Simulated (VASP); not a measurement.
# Bi2Se3: electric field gradients with PBE+D3(BJ)

The system is Bi2Se3.

```xyz
5
Lattice="2.0957 1.2099 9.9762 -2.0957 1.2099 9.9762 0.0000 -2.4199 9.9762" Properties=species:S:1:pos:R:3 pbc="T T T"
Bi    0.0000    0.0000   11.9246
Bi    0.0000    0.0000   18.0041
Se    0.0000    0.0000    0.0000
Se    0.0000    0.0000    6.4561
Se    0.0000    0.0000   23.4726
```

- Program: VASP 6.6.1
- Task: electric field gradients
- Functional: PBE
- Dispersion: D3(BJ)
- Potentials or basis: VASP PAW PBE potentials, release 64 (Bi_d, Se)
- Cutoff: 400 eV
- k mesh: 8 × 8 × 8
- Occupations: fermi-dirac, width 0.02 eV
- Spin: no spin polarisation
- Dipole correction: no
- Further INCAR settings: ALGO = Normal; EDIFF = 1e-08; NBANDS = 32

* Pressure: -2.1 GPa
* Largest force: 0.060 eV/Å
* Band gap on the k mesh: 0.43 eV
* Largest electric field gradient by atom: Bi +6.2; Se +70.3, -26.1 (each value once) V/Å²
* Dispersion energy per atom: -0.373 eV

Forces in eV/Å, atoms in the order of the input:
```
Bi   0.000  0.000 -0.003
Bi   0.000  0.000  0.003
Se   0.000  0.000  0.000
Se   0.000  0.000  0.060
Se   0.000  0.000 -0.060
```

Levels at points of the mesh, in eV from the valence-band top:
| k point | band 22 | band 23 | band 24 | band 25 | band 26 | band 27 |
| --- | --- | --- | --- | --- | --- | --- |
| (0.00, 0.00, 0.00) | -0.95 | -0.95 | 0.00 | 0.43 | 1.67 | 1.67 |
| (0.50, 0.00, 0.00) | -1.65 | -1.01 | -0.51 | 1.11 | 2.24 | 3.08 |
| (0.50, 0.50, 0.00) | -1.44 | -1.24 | -0.90 | 1.53 | 2.18 | 2.64 |
| (0.50, 0.50, 0.50) | -1.05 | -1.05 | -0.33 | 0.70 | 1.84 | 1.84 |

Electric field gradients, principal values (V/Å²):
| atom | least | middle | greatest (by size) |
| --- | --- | --- | --- |
| 1 Bi | -3.096 | -3.096 | 6.193 |
| 2 Bi | -3.096 | -3.096 | 6.193 |
| 3 Se | -35.160 | -35.160 | 70.319 |
| 4 Se | 13.064 | 13.064 | -26.127 |
| 5 Se | 13.064 | 13.064 | -26.127 |

Run time: 41 min on 1 thread of Oxide Virtual Turin-like Processor (shared host), peak memory 0.69 GiB.

Caveat: three body term missing; without QUAD_EFG the Cq values of the log hold for a quadrupole moment of 1 mb, not for the nuclei; spin-orbit coupling is left out, which moves the levels of the heavy elements. A k mesh can miss the band edges.
